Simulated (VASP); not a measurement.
A run of VASP 6.6.1:

The input INCAR:

```
SYSTEM = Mg63Si32
PREC = Accurate
ENCUT = 520
EDIFF = 1E-6
ISMEAR = -1
SIGMA = 0.05
LREAL = Auto
LASPH = .TRUE.
NELM = 60
ALGO = Normal
ISIF = 2
LWAVE = .FALSE.
LCHARG = .FALSE.
GGA = PS
NELECT = 256.0
ISYM = 0
NBANDS = 180
```

The input KPOINTS:

```
Automatic mesh
0
Gamma
  1 1 1
  0.25 0.25 0.25
```

The input POSCAR:

```
Mg63Si32
1.0
   12.6494980000      0.0000000000      0.0000000000
    0.0000000000     12.6494980000      0.0000000000
    0.0000000000      0.0000000000     12.6494980000
Mg Si
63 32
Direct
    0.3753360000      0.1252080000      0.1251980000
    0.3752480000      0.1252920000      0.6253300000
    0.3751770000      0.6253430000      0.1253420000
    0.8752850000      0.1254200000      0.1254270000
    0.8750750000      0.1251310000      0.6254850000
    0.8750630000      0.6254220000      0.1251450000
    0.8752750000      0.6253050000      0.6252790000
    0.1261260000      0.3762400000      0.1270310000
    0.1252860000      0.3754220000      0.6282300000
    0.1257410000      0.8747030000      0.1240360000
    0.1251320000      0.8753190000      0.6225910000
    0.6245630000      0.3758920000      0.1240240000
    0.6252910000      0.3752120000      0.6226000000
    0.6244530000      0.8745950000      0.1264990000
    0.6247250000      0.8748590000      0.6278680000
    0.1261290000      0.1269890000      0.3762600000
    0.1257620000      0.1240080000      0.8747110000
    0.1253410000      0.6282490000      0.3754010000
    0.1250900000      0.6225670000      0.8753680000
    0.6246110000      0.1240490000      0.3758780000
    0.6244790000      0.1265040000      0.8746040000
    0.6252830000      0.6225740000      0.3752770000
    0.6246870000      0.6278910000      0.8748590000
    0.1252470000      0.1252230000      0.1253050000
    0.1255700000      0.1253200000      0.6253070000
    0.1255240000      0.6252560000      0.1253510000
    0.1411010000      0.6253470000      0.6254160000
    0.6247140000      0.1249300000      0.1250050000
    0.6245050000      0.1249810000      0.6250030000
    0.6244650000      0.6249590000      0.1250220000
    0.6095370000      0.6249140000      0.6249740000
    0.3781810000      0.3754380000      0.3754310000
    0.3724490000      0.3752770000      0.8754160000
    0.3724900000      0.8753560000      0.3752780000
    0.3777480000      0.8749090000      0.8749030000
    0.8769310000      0.3762440000      0.3762630000
    0.8738640000      0.3758590000      0.8747310000
    0.8739220000      0.8747380000      0.3758650000
    0.8763740000      0.8745480000      0.8745480000
    0.3751110000      0.3756610000      0.1253840000
    0.3753240000      0.3911760000      0.6254830000
    0.3748440000      0.8745680000      0.1250130000
    0.3747630000      0.8597350000      0.6249030000
    0.8751270000      0.3753050000      0.1253060000
    0.8752620000      0.3756140000      0.6252870000
    0.8748390000      0.8748210000      0.1249600000
    0.8748280000      0.8745200000      0.6249900000
    0.3751360000      0.1253740000      0.3756850000
    0.3748710000      0.1249330000      0.8746270000
    0.3752740000      0.6254060000      0.3912480000
    0.3747200000      0.6248750000      0.8596810000
    0.8751710000      0.1251970000      0.3754120000
    0.8748330000      0.1249150000      0.8748820000
    0.8752290000      0.6252370000      0.3756590000
    0.8748010000      0.6249160000      0.8746120000
    0.1263980000      0.3764490000      0.3764930000
    0.1235570000      0.3735940000      0.8768840000
    0.1235670000      0.8768400000      0.3736880000
    0.1259310000      0.8740890000      0.8741880000
    0.6267450000      0.3736740000      0.3737590000
    0.6239970000      0.3760640000      0.8741550000
    0.6240430000      0.8741140000      0.3760500000
    0.6261260000      0.8762180000      0.8762670000
    0.0000010000      0.0001720000      0.0002150000
    0.9990750000      0.0014020000      0.5001120000
    0.9990170000      0.5000510000      0.0014510000
    0.0020150000      0.5015320000      0.5015240000
    0.5003390000      0.0008550000      0.0008940000
    0.4992660000      0.9989240000      0.5008100000
    0.4992100000      0.5008240000      0.9989580000
    0.5053170000      0.4951320000      0.4951530000
    0.2499610000      0.2491610000      0.0014670000
    0.2514640000      0.2520650000      0.5015710000
    0.2506630000      0.7493520000      0.9989220000
    0.2449680000      0.7554260000      0.4951120000
    0.7500610000      0.2501130000      0.0002410000
    0.7513740000      0.2491590000      0.5001120000
    0.7506960000      0.7504330000      0.0008490000
    0.7488160000      0.7493320000      0.5007880000
    0.2499880000      0.0014390000      0.2492130000
    0.2507210000      0.9988720000      0.7493700000
    0.2514470000      0.5015480000      0.2521030000
    0.2449260000      0.4950500000      0.7554570000
    0.7500800000      0.0002000000      0.2501340000
    0.7507260000      0.0008080000      0.7504600000
    0.7513260000      0.5000780000      0.2492050000
    0.7487780000      0.5007910000      0.7493680000
    0.0003680000      0.2504490000      0.2505190000
    0.9990040000      0.2490220000      0.7506770000
    0.9989710000      0.7506260000      0.2490680000
    0.0017230000      0.7492550000      0.7493200000
    0.5005350000      0.2491100000      0.2491050000
    0.4992170000      0.2518060000      0.7493650000
    0.4992160000      0.7492940000      0.2518610000
    0.5046080000      0.7548160000      0.7548160000
```

Potentials or basis: VASP PAW PBE potentials, release 64 (Mg, Si).

Run with:

```bash
$ cat potpaw_PBE.64/Mg/POTCAR potpaw_PBE.64/Si/POTCAR > POTCAR
$ mpirun -np 1 vasp_std > vasp.out
```

Hardware: 1 thread of Intel(R) Xeon(R) Platinum 8488C (Sapphire Rapids), on a shared host.

**Question.** How long does it take, and how much memory?

**Answer.** Wall time 32 min on 1 thread of Intel(R) Xeon(R) Platinum 8488C (Sapphire Rapids) (shared host), peak memory 2.1 GiB. Counts: scf iterations 15, k points 4.
